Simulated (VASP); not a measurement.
# PtSe2 (l.a) in VASP: single point with LDA

Aim: the single point of PtSe2 (l.a) with LDA.

All numbers are computed with VASP 6.6.1; they aren't measurements. Logs are shortened: lines on timing, memory, paths and dates and some standing lists are left out, and cuts for length are marked.

## (1) The cell of the first run

The cell holds a slab with vacuum, 9 atoms: a = 6.414 Å, b = 6.414 Å, c = 20.620 Å, α = 90.00°, β = 90.00°, γ = 120.00°.

## (2) Single point, LDA

File INCAR:

```
SYSTEM = PtSe2
PREC = Accurate
ENCUT = 400
EDIFF = 1E-6
ISMEAR = 0
SIGMA = 0.04
LREAL = .FALSE.
LASPH = .TRUE.
NELM = 120
ALGO = Normal
ISIF = 2
LWAVE = .FALSE.
LCHARG = .FALSE.
LDIPOL = .TRUE.
IDIPOL = 3
DIPOL = 0.5 0.5 0.417
NBANDS = 43
GGA_COMPAT = .FALSE.
NELMDL = -8
```

File KPOINTS:

```
regular mesh
0
G
  6 6 1
  0 0 0
```

File POSCAR:

```
PtSe2
1.0
    5.5550406327      3.2072042046      0.0000000000
   -5.5550406327      3.2072042046      0.0000000000
    0.0000000000      0.0000000000     20.6200000000
Se Pt
6 3
Direct
    0.3333330000      0.3333330000      0.3549589107
    0.6667917636      1.0008451020      0.3549586932
   -0.0007182743      0.6667925851      0.3549584219
    0.3329019063      0.9996687937      0.4785143153
    0.6660454666      0.6672258373      0.4785149216
    0.0004597856      0.3340778398      0.4785141246
   -0.0001982361      0.0003231766      0.4167167633
    0.3331358413      0.6669908681      0.4164987305
    0.6664694230      0.3336577793      0.4168377395
```

Potentials or basis: VASP PAW LDA potentials, release 64 (Se, Pt).

On the command line:

```sh
$ cat potpaw_LDA.64/Se/POTCAR potpaw_LDA.64/Pt/POTCAR > POTCAR
$ mpirun -np 1 vasp_std > vasp.out
```

OUTCAR:

```text
SYSTEM = PtSe2
   PREC = Accurate
   ENCUT = 400
   EDIFF = 1E-6
   ISMEAR = 0
   LREAL = .FALSE.
   LASPH = .TRUE.
   NELM = 120
   ISIF = 2
   NELMDL = -8

 ion  position               nearest neighbor table
   1  0.333  0.333  0.355-   9 2.49   7 2.49   8 2.49
   2  0.667  0.001  0.355-   9 2.49   7 2.49   8 2.49
   3  0.999  0.667  0.355-   9 2.49   7 2.49   8 2.49
   4  0.333  1.000  0.479-   8 2.49   7 2.49   9 2.49
   5  0.666  0.667  0.479-   8 2.49   7 2.49   9 2.49
   6  0.000  0.334  0.479-   8 2.49   7 2.49   9 2.49
   7  1.000  0.000  0.417-   1 2.49   2 2.49   3 2.49   6 2.49   4 2.49   5 2.49
   8  0.333  0.667  0.416-   5 2.49   6 2.49   4 2.49   2 2.49   3 2.49   1 2.49
   9  0.666  0.334  0.417-   1 2.49   2 2.49   3 2.49   4 2.49   6 2.49   5 2.49

  LATTYP: Found a hexagonal cell.
 ALAT       =     6.4144084093
 C/A-ratio  =     3.2146378410

  Lattice vectors:

 A1 = (   5.5550406327,   3.2072042046,   0.0000000000)
 A2 = (  -5.5550406327,   3.2072042046,   0.0000000000)
 A3 = (   0.0000000000,   0.0000000000,  20.6200000000)

Analysis of symmetry for initial positions (statically):
=====================================================================
 Subroutine PRICEL returns:
 Original cell was already a primitive cell.

 Routine SETGRP: Setting up the symmetry group for a
 hexagonal supercell.

 Subroutine GETGRP returns: Found  3 space group operations
 (whereof  1 operations were pure point group operations)
 out of a pool of 24 trial point group operations.

The static configuration has the point symmetry C_1 .
 The point group associated with its full space group is C_3 .

Analysis of symmetry for dynamics (positions and initial velocities):
=====================================================================
 Subroutine PRICEL returns:
 Original cell was already a primitive cell.

 Routine SETGRP: Setting up the symmetry group for a
 hexagonal supercell.

 Subroutine GETGRP returns: Found  3 space group operations
 (whereof  1 operations were pure point group operations)
 out of a pool of 24 trial point group operations.

The dynamic configuration has the point symmetry C_1 .
 The point group associated with its full space group is C_3 .

 Subroutine INISYM returns: Found  3 space group operations
 (whereof  1 operations are pure point group operations),
 and found     1 'primitive' translations

----------------------------------------------------------------------------------------

                                     Primitive cell

  volume of cell :     734.7380

  direct lattice vectors                    reciprocal lattice vectors
     5.555040633  3.207204205  0.000000000     0.090008343  0.155899022  0.000000000
    -5.555040633  3.207204205  0.000000000    -0.090008343  0.155899022  0.000000000
     0.000000000  0.000000000 20.620000000     0.000000000  0.000000000  0.048496605

  length of vectors
     6.414408409  6.414408409 20.620000000     0.180016685  0.180016685  0.048496605

  position of ions in fractional coordinates (direct lattice)
     0.333333000  0.333333000  0.354958911
     0.666791764  0.000845102  0.354958693
     0.999281726  0.666792585  0.354958422
     0.332901906  0.999668794  0.478514315
     0.666045467  0.667225837  0.478514922
     0.000459786  0.334077840  0.478514125
     0.999801764  0.000323177  0.416716763
     0.333135841  0.666990868  0.416498731
     0.666469423  0.333657779  0.416837739

  ion indices of the primitive-cell ions
   primitive index   ion index
                 1           1
                 2           2
                 3           3
                 4           4
                 5           5
                 6           6
                 7           7
                 8           8
                 9           9

----------------------------------------------------------------------------------------

 KPOINTS: regular mesh

Automatic generation of k-mesh.
 Grid dimensions read from file:
 generate k-points for:    6    6    1

 Generating k-lattice:

  Cartesian coordinates                     Fractional coordinates (reciprocal lattice)
     0.015001390  0.025983170  0.000000000     0.166666667  0.000000000  0.000000000
    -0.015001390  0.025983170  0.000000000     0.000000000  0.166666667  0.000000000
     0.000000000  0.000000000  0.048496605     0.000000000  0.000000000  1.000000000

  Length of vectors
     0.030002781  0.030002781  0.048496605

  Shift w.r.t. Gamma in fractional coordinates (k-lattice)
     0.000000000  0.000000000  0.000000000

 Subroutine IBZKPT returns following result:
 ===========================================

 Found      8 irreducible k-points:

 Following reciprocal coordinates:
            Coordinates               Weight
  0.000000  0.000000  0.000000      1.000000
  0.166667  0.000000  0.000000      6.000000
  0.333333  0.000000  0.000000      6.000000
  0.500000  0.000000  0.000000      3.000000
  0.166667  0.166667  0.000000      6.000000
  0.333333  0.166667  0.000000      6.000000
 -0.333333  0.500000  0.000000      6.000000
  0.333333  0.333333  0.000000      2.000000
   k-points           NKPTS =      8   k-points in BZ     NKDIM =      8   number of bands    NBANDS=     43
   number of dos      NEDOS =    301   number of ions     NIONS =      9
   total plane-waves  NPLWV = 246960
   dimension x,y,z NGX =    42 NGY =   42 NGZ =  140
   dimension x,y,z NGXF=    84 NGYF=   84 NGZF=  280
   ions per type =               6   3
   NGX,Y,Z   is equivalent  to a cutoff of  10.89, 10.89, 11.29 a.u.
   NGXF,Y,Z  is equivalent  to a cutoff of  21.77, 21.77, 22.57 a.u.
 SYSTEM =  PtSe2
   PREC   = accura    normal or accurate (medium, high low for compatibility)
   ISTART =      0    job   : 0-new  1-cont  2-samecut
   ICHARG =      2    charge: 1-file 2-atom 10-const
   ISPIN  =      1    spin polarized calculation?
   LNONCOLLINEAR =      F non collinear calculations
   LSORBIT =      F    spin-orbit coupling
   LASPH  =      T    aspherical Exc in radial PAW
   ENCUT  =  400.0 eV  29.40 Ry    5.42 a.u.  10.46 10.46 33.63*2*pi/ulx,y,z
   NELM   =    120;   NELMIN=  2; NELMDL= -8     # of ELM steps
   EDIFF  = 0.1E-05   stopping-criterion for ELM
   LREAL  =      F    real-space projection
   EDIFFG = 0.1E-04   stopping-criterion for IOM
   NSW    =      0    number of steps for IOM
   IBRION =     -1    ionic relax: 0-MD 1-quasi-New 2-CG
   NFREE  =      0    steps in history (QN), initial steepest desc. (CG)
   ISIF   =      2    stress and relaxation
   ISYM   =      2    0-nonsym 1-usesym 2-fastsym
   POTIM  = 0.5000    time-step for ionic-motion
   TEBEG  =    0.0;   TEEND  =   0.0 temperature during run
   PSTRESS=    0.0 pullay stress
   NELECT =      66.0000    total number of electrons
   NUPDOWN=      -1.0000    fix difference up-down
   EMIN   =  10.00;   EMAX   =-10.00  energy-range for DOS
   EFERMI =   0.00;   METHOD = LEGACY
   ISMEAR =     0;   SIGMA  =   0.04  broadening in eV -4-tet -1-fermi 0-gaus
   EFERMI_NEDOS =   21; number of points for ismear=-14 and -15
   IALGO  =     38    algorithm
   IMIX   =      4    mixing-type and parameters
     AMIX     =   0.40;   BMIX     =  1.00
     AMIX_MAG =   1.60;   BMIX_MAG =  1.00
  volume/ion in A,a.u.               =      81.64       550.92
  Fermi-wavevector in a.u.,A,eV,Ry     =   0.733182  1.385514  7.313897  0.537556
  Thomas-Fermi vector in A             =   1.825828
   LORBIT       =      0    0 simple, 1 ext, 2 COOP (PROOUT), +10 PAW based schemes
   GGA     = CA    functional components
   LHFCALC =     F    Hartree Fock is set to
   AEXX    =    0.0000 exact exchange contribution
   IVDW    =     0    specifies the selected vdW correction
   LEPSILON=     F    determine dielectric tensor
   LRPA    =     F    only Hartree local field effects (RPA)
 non-spin polarized calculation
 Gauss-broadening in eV      SIGMA  =   0.04
  energy-cutoff  :      400.00
  volume of cell :      734.74
 maximum number of plane-waves:     13459
 NGX is ok and might be reduce to    42
   NGX = 21   NGY = 21   NGZ = 67

 dipolmoment           0.000000      0.000000      0.000043 electrons x Angstroem

 number of electron      65.9999996 magnetization

 dipolmoment           0.000000      0.000000     -0.000118 electrons x Angstroem

 Free energy of the ion-electron system (eV)
  ---------------------------------------------------
  ext. energy  EPLUGINS =         0.00000000
  ---------------------------------------------------
  free energy    TOTEN  =       -50.41844115 eV

  energy without entropy =      -50.41844115  energy(sigma->0) =      -50.41844115

 E-fermi :  -2.8885     XC(G=0):  -3.3451

 val. band max:       -3.1137276082   @ k =   0.5000   0.0000   0.0000
 cond. band min:      -1.6797498527   @ k =  -0.3333   0.5000   0.0000
 fundamental gap:      1.4339777555
 Fermi energy:        -2.8884905617

 k-point     1 :       0.0000    0.0000    0.0000
  band No.  band energies     occupation
      1     -17.4031      2.00000
      2     -15.6276      2.00000
      3     -15.6275      2.00000
      4     -15.6230      2.00000
      5     -15.6229      2.00000
      6     -15.3893      2.00000
[... 35 lines left out ...]
     42       2.6022      0.00000
     43       2.8469      0.00000

 k-point     2 :       0.1667    0.0000    0.0000
  band No.  band energies     occupation
      1     -17.2987      2.00000
      2     -15.7523      2.00000
      3     -15.6841      2.00000
      4     -15.6328      2.00000
      5     -15.6009      2.00000
      6     -15.4033      2.00000
[... 35 lines left out ...]
     42       2.8492      0.00000
     43       3.0403      0.00000

 k-point     3 :       0.3333    0.0000    0.0000
  band No.  band energies     occupation
      1     -17.0023      2.00000
      2     -16.1033      2.00000
      3     -15.7926      2.00000
      4     -15.6325      2.00000
      5     -15.5567      2.00000
      6     -15.4428      2.00000
[... 35 lines left out ...]
     42       2.8503      0.00000
     43       3.1142      0.00000

 k-point     4 :       0.5000    0.0000    0.0000
  band No.  band energies     occupation
      1     -16.5697      2.00000
      2     -16.5685      2.00000
      3     -15.8413      2.00000
      4     -15.6315      2.00000
      5     -15.4991      2.00000
      6     -15.4988      2.00000
[... 35 lines left out ...]
     42       3.2265      0.00000
     43       3.2273      0.00000

 k-point     5 :       0.1667    0.1667    0.0000
  band No.  band energies     occupation
      1     -17.0984      2.00000
      2     -15.8907      2.00000
      3     -15.8901      2.00000
      4     -15.5918      2.00000
      5     -15.5916      2.00000
      6     -15.4301      2.00000
[... 35 lines left out ...]
     42       2.5202      0.00000
     43       2.7323      0.00000

 k-point     6 :       0.3333    0.1667    0.0000
  band No.  band energies     occupation
      1     -16.7341      2.00000
      2     -16.2875      2.00000
      3     -15.9919      2.00000
      4     -15.5877      2.00000
      5     -15.5366      2.00000
      6     -15.4784      2.00000
[... 35 lines left out ...]
     42       2.5471      0.00000
     43       3.0902      0.00000

 k-point     7 :      -0.3333    0.5000    0.0000
  band No.  band energies     occupation
      1     -16.7342      2.00000
      2     -16.2875      2.00000
      3     -15.9919      2.00000
      4     -15.5877      2.00000
      5     -15.5366      2.00000
      6     -15.4784      2.00000
[... 35 lines left out ...]
     42       2.5471      0.00000
     43       3.0902      0.00000

 k-point     8 :       0.3333    0.3333    0.0000
  band No.  band energies     occupation
      1     -16.3594      2.00000
      2     -16.3581      2.00000
      3     -16.3577      2.00000
      4     -15.5298      2.00000
      5     -15.5297      2.00000
      6     -15.5293      2.00000
[... 35 lines left out ...]
     42       1.8399      0.00000
     43       3.4944      0.00000

------------------------ aborting loop because EDIFF is reached ----------------------------------------

 vacuum level on the upper side and lower side of the slab       (xc-potential included)        -0.121        -0.119

  FORCE on cell =-STRESS in cart. coord.  units (eV):
  Direction    XX          YY          ZZ          XY          YZ          ZX
  --------------------------------------------------------------------------------------
  -------------------------------------------------------------------------------------
  Total       -1.3725281     -1.3725281      0.2360956      0.0000001     -0.0000000      0.0000000
  in kB       -2.9929490     -2.9929490      0.5148324      0.0000002     -0.0000000      0.0000000
  external PRESSURE =      -1.8236885 kB  Pullay stress =       0.0000000 kB

 VOLUME and BASIS-vectors are now :
 -----------------------------------------------------------------------------
  energy-cutoff  :      400.00
  volume of cell :      734.74
      direct lattice vectors                 reciprocal lattice vectors
     5.555040633  3.207204205  0.000000000     0.090008343  0.155899022  0.000000000
    -5.555040633  3.207204205  0.000000000    -0.090008343  0.155899022  0.000000000
     0.000000000  0.000000000 20.620000000     0.000000000  0.000000000  0.048496605

 POSITION                                       TOTAL-FORCE (eV/Angst)
 -----------------------------------------------------------------------------------
      0.00000      2.13813      7.31925        -0.003987     -0.000178     -0.050162
      3.69936      2.14125      7.31925         0.002147     -0.003364     -0.050162
      1.84699      5.34344      7.31924         0.001840      0.003541     -0.050162
     -3.70392      4.27383      9.86697        -0.009285      0.011081      0.031092
     -0.00656      4.27607      9.86698         0.014239      0.002500      0.031092
     -1.85326      1.07293      9.86696        -0.004954     -0.013582      0.031092
      5.55214      3.20760      8.59270        -0.000000     -0.000000      0.017217
     -1.85458      3.20761      8.58820        -0.000000     -0.000000      0.025857
      1.84878      3.20761      8.59519        -0.000000     -0.000000      0.014134
 -----------------------------------------------------------------------------------
    total drift:                                0.002790     -0.011368     -0.000224

  FREE ENERGIE OF THE ION-ELECTRON SYSTEM (eV)
  ---------------------------------------------------
  free  energy   TOTEN  =       -50.4184411529 eV

  energy  without entropy=      -50.4184411529  energy(sigma->0) =      -50.41844115

 vacuum level on the upper side and lower side of the slab         2.708         2.710
```

Wall time 9.7 min (1 thread of AMD EPYC 9R45, shared host); peak memory 0.45 GiB.

What came out:

```
Free energy            : -50.4184 eV
Largest force          : 0.050 eV/Å
Band gap on the k mesh : 1.43 eV
```

Forces in eV/Å, atoms in the order of the input:
```
Se  -0.004  0.000 -0.050
Se   0.002 -0.003 -0.050
Se   0.002  0.004 -0.050
Se  -0.009  0.011  0.031
Se   0.014  0.003  0.031
Se  -0.005 -0.014  0.031
Pt   0.000  0.000  0.017
Pt   0.000  0.000  0.026
Pt   0.000  0.000  0.014
```

Caveat: spin-orbit coupling is left out, which moves the levels of the heavy elements.
